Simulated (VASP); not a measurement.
# Yb3SnC (Pm-3m) in VASP: single point with PBE+D4

Aim: the single point of Yb3SnC with PBE+D4.

All numbers are computed with VASP 6.6.1; they aren't measurements. Logs are shortened: lines on timing, memory, paths and dates and some standing lists are left out, and cuts for length are marked.

### 1 The cell of the first run

The structure is cubic, space group Pm-3m (No. 221). The conventional cell has a = 5.915 Å, b = 5.915 Å, c = 5.915 Å, α = 90.00°, β = 90.00°, γ = 90.00°. Within 3.9 Å of Yb (site symmetry 4/mmm) lie 2 Sn at 2.96 Å. Sn (site symmetry m-3m) has 6 Yb at 2.96 Å within 3.9 Å. C (site symmetry m-3m) has 12 Yb at 4.18 Å and 8 Sn at 5.12 Å within 5.5 Å.

### 2 Single point, PBE+D4

File INCAR:

```
SYSTEM = Yb3SnC
  PREC = Accurate
  ENCUT = 800
  EDIFF = 1E-6
  ISMEAR = -1
  SIGMA = 0.01
  LREAL = .False.
  LASPH = .True.
  NELM = 300
  ALGO = All
  ISIF = 2
  LWAVE = .False.
  LCHARG = .True.
  GGA = PE
  IVDW = 13
  LVHAR = .True.
  NBANDS = 53
  GGA_COMPAT = .False.
  LMAXMIX = 6
  ISEARCH = 1
  KPAR = 2
```

File KPOINTS:

```
regular mesh
0
Gamma
  2 2 2
  0 0 0
```

File POSCAR:

```
Yb3SnC
1.0
    5.9148470000      0.0000000000      0.0000000000
    0.0000000000      5.9148470000      0.0000000000
    0.0000000000      0.0000000000      5.9148470000
Yb Sn C
3 1 1
Direct
    0.0000000000      0.5000000000      0.5000000000
    0.5000000000      0.0000000000      0.5000000000
    0.5000000000      0.5000000000      0.0000000000
    0.5000000000      0.5000000000      0.5000000000
    0.0000000000      0.0000000000      0.0000000000
```

Potentials or basis: VASP PAW PBE potentials, release 64 (Yb, Sn_d, C).

The run is started by

```console
> cat potpaw_PBE.64/Yb/POTCAR potpaw_PBE.64/Sn_d/POTCAR potpaw_PBE.64/C/POTCAR > POTCAR
> mpirun -np 4 vasp_std > vasp.out
```

OUTCAR:

```text
SYSTEM = Yb3SnC
   PREC = Accurate
   ENCUT = 800
   EDIFF = 1E-6
   ISMEAR = -1
   LREAL = .False.
   LASPH = .True.
   NELM = 300
   ISIF = 2
   GGA = PE
   IVDW = 13

 ion  position               nearest neighbor table
   1  0.000  0.500  0.500-   4 2.96   4 2.96
   2  0.500  0.000  0.500-   4 2.96   4 2.96
   3  0.500  0.500  0.000-   4 2.96   4 2.96
   4  0.500  0.500  0.500-   1 2.96   2 2.96   3 2.96   3 2.96   2 2.96   1 2.96
   5  0.000  0.000  0.000-

  LATTYP: Found a simple cubic cell.
 ALAT       =     5.9148470000

  Lattice vectors:

 A1 = (   5.9148470000,   0.0000000000,   0.0000000000)
 A2 = (   0.0000000000,   5.9148470000,   0.0000000000)
 A3 = (   0.0000000000,   0.0000000000,   5.9148470000)

Analysis of symmetry for initial positions (statically):
=====================================================================
 Subroutine PRICEL returns:
 Original cell was already a primitive cell.

 Routine SETGRP: Setting up the symmetry group for a
 simple cubic supercell.

 Subroutine GETGRP returns: Found 48 space group operations
 (whereof 48 operations were pure point group operations)
 out of a pool of 48 trial point group operations.

The static configuration has the point symmetry O_h .

Analysis of symmetry for dynamics (positions and initial velocities):
=====================================================================
 Subroutine PRICEL returns:
 Original cell was already a primitive cell.

 Routine SETGRP: Setting up the symmetry group for a
 simple cubic supercell.

 Subroutine GETGRP returns: Found 48 space group operations
 (whereof 48 operations were pure point group operations)
 out of a pool of 48 trial point group operations.

The dynamic configuration has the point symmetry O_h .

 Subroutine INISYM returns: Found 48 space group operations
 (whereof 48 operations are pure point group operations),
 and found     1 'primitive' translations

----------------------------------------------------------------------------------------

                                     Primitive cell

  volume of cell :     206.9334

  direct lattice vectors                    reciprocal lattice vectors
     5.914847000  0.000000000  0.000000000     0.169066081  0.000000000  0.000000000
     0.000000000  5.914847000  0.000000000     0.000000000  0.169066081  0.000000000
     0.000000000  0.000000000  5.914847000     0.000000000  0.000000000  0.169066081

  length of vectors
     5.914847000  5.914847000  5.914847000     0.169066081  0.169066081  0.169066081

  position of ions in fractional coordinates (direct lattice)
     0.000000000  0.500000000  0.500000000
     0.500000000  0.000000000  0.500000000
     0.500000000  0.500000000  0.000000000
     0.500000000  0.500000000  0.500000000
     0.000000000  0.000000000  0.000000000

  ion indices of the primitive-cell ions
   primitive index   ion index
                 1           1
                 2           2
                 3           3
                 4           4
                 5           5

----------------------------------------------------------------------------------------

 KPOINTS: regular mesh

Automatic generation of k-mesh.
 Grid dimensions read from file:
 generate k-points for:    2    2    2

 Generating k-lattice:

  Cartesian coordinates                     Fractional coordinates (reciprocal lattice)
     0.084533040  0.000000000  0.000000000     0.500000000  0.000000000  0.000000000
     0.000000000  0.084533040  0.000000000     0.000000000  0.500000000  0.000000000
     0.000000000  0.000000000  0.084533040     0.000000000  0.000000000  0.500000000

  Length of vectors
     0.084533040  0.084533040  0.084533040

  Shift w.r.t. Gamma in fractional coordinates (k-lattice)
     0.000000000  0.000000000  0.000000000

 Subroutine IBZKPT returns following result:
 ===========================================

 Found      4 irreducible k-points:

 Following reciprocal coordinates:
            Coordinates               Weight
  0.000000  0.000000  0.000000      1.000000
  0.500000  0.000000  0.000000      3.000000
  0.500000  0.500000  0.000000      3.000000
  0.500000  0.500000  0.500000      1.000000
   k-points           NKPTS =      4   k-points in BZ     NKDIM =      4   number of bands    NBANDS=     54
   number of dos      NEDOS =    301   number of ions     NIONS =      5
   total plane-waves  NPLWV = 175616
   dimension x,y,z NGX =    56 NGY =   56 NGZ =   56
   dimension x,y,z NGXF=   112 NGYF=  112 NGZF=  112
   ions per type =               3   1   1
   NGX,Y,Z   is equivalent  to a cutoff of  15.74, 15.74, 15.74 a.u.
   NGXF,Y,Z  is equivalent  to a cutoff of  31.48, 31.48, 31.48 a.u.
 SYSTEM =  Yb3SnC
   PREC   = accura    normal or accurate (medium, high low for compatibility)
   ISTART =      0    job   : 0-new  1-cont  2-samecut
   ICHARG =      2    charge: 1-file 2-atom 10-const
   ISPIN  =      1    spin polarized calculation?
   LNONCOLLINEAR =      F non collinear calculations
   LSORBIT =      F    spin-orbit coupling
   LASPH  =      T    aspherical Exc in radial PAW
   ENCUT  =  800.0 eV  58.80 Ry    7.67 a.u.  13.64 13.64 13.64*2*pi/ulx,y,z
   NELM   =    300;   NELMIN=  2; NELMDL= -5     # of ELM steps
   EDIFF  = 0.1E-05   stopping-criterion for ELM
   LREAL  =      F    real-space projection
   EDIFFG = 0.1E-04   stopping-criterion for IOM
   NSW    =      0    number of steps for IOM
   IBRION =     -1    ionic relax: 0-MD 1-quasi-New 2-CG
   NFREE  =      0    steps in history (QN), initial steepest desc. (CG)
   ISIF   =      2    stress and relaxation
   ISYM   =      2    0-nonsym 1-usesym 2-fastsym
   POTIM  = 0.5000    time-step for ionic-motion
   TEBEG  =    0.0;   TEEND  =   0.0 temperature during run
   PSTRESS=    0.0 pullay stress
   NELECT =      90.0000    total number of electrons
   NUPDOWN=      -1.0000    fix difference up-down
   EMIN   =  10.00;   EMAX   =-10.00  energy-range for DOS
   EFERMI =   0.00;   METHOD = LEGACY
   ISMEAR =    -1;   SIGMA  =   0.01  broadening in eV -4-tet -1-fermi 0-gaus
   EFERMI_NEDOS =   21; number of points for ismear=-14 and -15
   IALGO  =     58    algorithm
   IMIX   =      4    mixing-type and parameters
     AMIX     =   0.40;   BMIX     =  1.00
     AMIX_MAG =   1.60;   BMIX_MAG =  1.00
  volume/ion in A,a.u.               =      41.39       279.29
  Fermi-wavevector in a.u.,A,eV,Ry     =   1.240354  2.343928 20.932249  1.538477
  Thomas-Fermi vector in A             =   2.374798
   LORBIT       =      0    0 simple, 1 ext, 2 COOP (PROOUT), +10 PAW based schemes
   GGA     = PE    functional components
   LHFCALC =     F    Hartree Fock is set to
   AEXX    =    0.0000 exact exchange contribution
   IVDW    =    13    specifies the selected vdW correction
   LEPSILON=     F    determine dielectric tensor
   LRPA    =     F    only Hartree local field effects (RPA)
 non-spin polarized calculation
  energy-cutoff  :      800.00
  volume of cell :      206.93
 maximum number of plane-waves:     10779
 NGX is ok and might be reduce to    56

 number of electron      89.9999994 magnetization

 Free energy of the ion-electron system (eV)
  ---------------------------------------------------
  ext. energy  EPLUGINS =         0.00000000
  ---------------------------------------------------
  free energy    TOTEN  =       -16.74381025 eV

  energy without entropy =      -16.72577389  energy(sigma->0) =      -16.73479207

 E-fermi :   0.7709     XC(G=0):  -7.9802

 val. band max:        0.7637778845   @ k =   0.5000   0.0000   0.0000
 cond. band min:       0.8083183943   @ k =   0.5000   0.5000   0.0000
 fundamental gap:      0.0445405098
 Fermi energy:         0.7709498760

 k-point     1 :       0.0000    0.0000    0.0000
  band No.  band energies     occupation
      1     -51.0283      2.00000
      2     -51.0255      2.00000
      3     -51.0255      2.00000
      4     -23.4661      2.00000
      5     -23.4661      2.00000
      6     -23.4661      2.00000
[... 46 lines left out ...]
     53       4.5736      0.00000
     54       4.6827      0.00000

 k-point     2 :       0.5000    0.0000    0.0000
  band No.  band energies     occupation
      1     -51.0274      2.00000
      2     -51.0264      2.00000
      3     -51.0255      2.00000
      4     -23.4558      2.00000
      5     -23.4558      2.00000
      6     -23.4531      2.00000
[... 46 lines left out ...]
     53       3.0948      0.00000
     54       3.8808      0.00000

 k-point     3 :       0.5000    0.5000    0.0000
  band No.  band energies     occupation
      1     -51.0264      2.00000
      2     -51.0264      2.00000
      3     -51.0264      2.00000
      4     -23.4765      2.00000
      5     -23.4493      2.00000
      6     -23.4493      2.00000
[... 46 lines left out ...]
     53       3.4895      0.00000
     54       3.8164      0.00000

 k-point     4 :       0.5000    0.5000    0.5000
  band No.  band energies     occupation
      1     -51.0264      2.00000
      2     -51.0264      2.00000
      3     -51.0264      2.00000
      4     -23.4765      2.00000
      5     -23.4765      2.00000
      6     -23.4765      2.00000
[... 46 lines left out ...]
     53       3.5725      0.00000
     54       3.6462      0.00000

------------------------ aborting loop because EDIFF is reached ----------------------------------------

  DFT-D4 for vdW energy calculation

  Edisp (eV):   -0.89192

  FORCE on cell =-STRESS in cart. coord.  units (eV):
  Direction    XX          YY          ZZ          XY          YZ          ZX
  --------------------------------------------------------------------------------------
  -------------------------------------------------------------------------------------
  Total      -2.65951    -2.65951    -2.65951    -0.00000     0.00000    -0.00000
  in kB     -20.59120   -20.59120   -20.59120    -0.00000     0.00000    -0.00000
  external pressure =      -20.59 kB  Pullay stress =        0.00 kB

 VOLUME and BASIS-vectors are now :
 -----------------------------------------------------------------------------
  energy-cutoff  :      800.00
  volume of cell :      206.93
      direct lattice vectors                 reciprocal lattice vectors
     5.914847000  0.000000000  0.000000000     0.169066081  0.000000000  0.000000000
     0.000000000  5.914847000  0.000000000     0.000000000  0.169066081  0.000000000
     0.000000000  0.000000000  5.914847000     0.000000000  0.000000000  0.169066081

 POSITION                                       TOTAL-FORCE (eV/Angst)
 -----------------------------------------------------------------------------------
      0.00000      2.95742      2.95742         0.000000      0.000000      0.000000
      2.95742      0.00000      2.95742         0.000000      0.000000      0.000000
      2.95742      2.95742      0.00000         0.000000      0.000000      0.000000
      2.95742      2.95742      2.95742         0.000000      0.000000      0.000000
      0.00000      0.00000      0.00000         0.000000      0.000000      0.000000
 -----------------------------------------------------------------------------------
    total drift:                                0.000000      0.000000     -0.000000

  FREE ENERGIE OF THE ION-ELECTRON SYSTEM (eV)
  ---------------------------------------------------
  free  energy   TOTEN  =       -17.6357306531 eV

  energy  without entropy=      -17.6176899676  energy(sigma->0) =      -17.62671031
```

Wall time 3.4 min (4 MPI ranks of AMD EPYC 7R13 (Zen 3), shared host); peak memory 0.37 GiB.

Results:

```
Free energy                : -17.6357 eV
Pressure                   : -2.1 GPa
Band gap on the k mesh     : zero (bands 45 and 46 overlap by 0.69 eV)
Dispersion energy per atom : -0.178 eV
```

Caveat: the k points lie up to 0.53 Å⁻¹ apart, too coarse for converged energies and pressures of a metal; spin-orbit coupling is left out, which moves the levels of the heavy elements.

The gap in the log of VASP goes by the Fermi energy; the results here count the filled bands.